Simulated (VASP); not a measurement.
A run of VASP 6.6.1 is set up as follows.

Contents of INCAR:

```
  PREC = Accurate
  ENCUT = 520
  EDIFF = 1E-7
  ISMEAR = 0
  SIGMA = 0.1
  LREAL = F
  LASPH = T
  NELM = 100
  ALGO = Fast
  ISIF = 2
  LWAVE = F
  LCHARG = F
  GGA = PS
  NBANDS = 18
```

File KPOINTS:

```
regular mesh
0
Gamma
  18 18 14
```

POSCAR

```
Ag
1.0
    2.1184428847      2.1184428847      0.0000000000
   -2.1184428847      2.1184428847      0.0000000000
    0.0000000000      0.0000000000      3.7772387114
Ag
2
Direct
    0.0000000000      0.0000000000      0.0000000000
    0.5000000000      0.5000000000      0.5000000000
```

Potentials or basis: VASP PAW PBE potentials, release 64 (Ag).

The run is started by

```sh
$ cat potpaw_PBE.64/Ag/POTCAR > POTCAR
$ mpirun -np 1 vasp_std > vasp.out
```

Problem. Estimate the band gap on the k mesh.

Solution. Zero (bands 11 and 12 overlap by 9.31 eV).

Problem. Estimate the pressure.

Solution. -1.9 GPa.

Stress tensor (GPa, compression positive):
```
-2.81  0.00  0.00
 0.00 -2.81  0.00
 0.00  0.00 -0.21
```

Caveat: the cell differs from its parent crystal (biaxial strain in the a-b plane: +4.5 %, then relaxed in part); the PAW data sets were made with another functional, which shifts forces and pressure a little.

The PBEsol single point behind this (2 atoms in its input) needed 62 s of wall time on one MPI rank of Intel Xeon 6975P-C (Granite Rapids). The host was shared, so the time is rough.
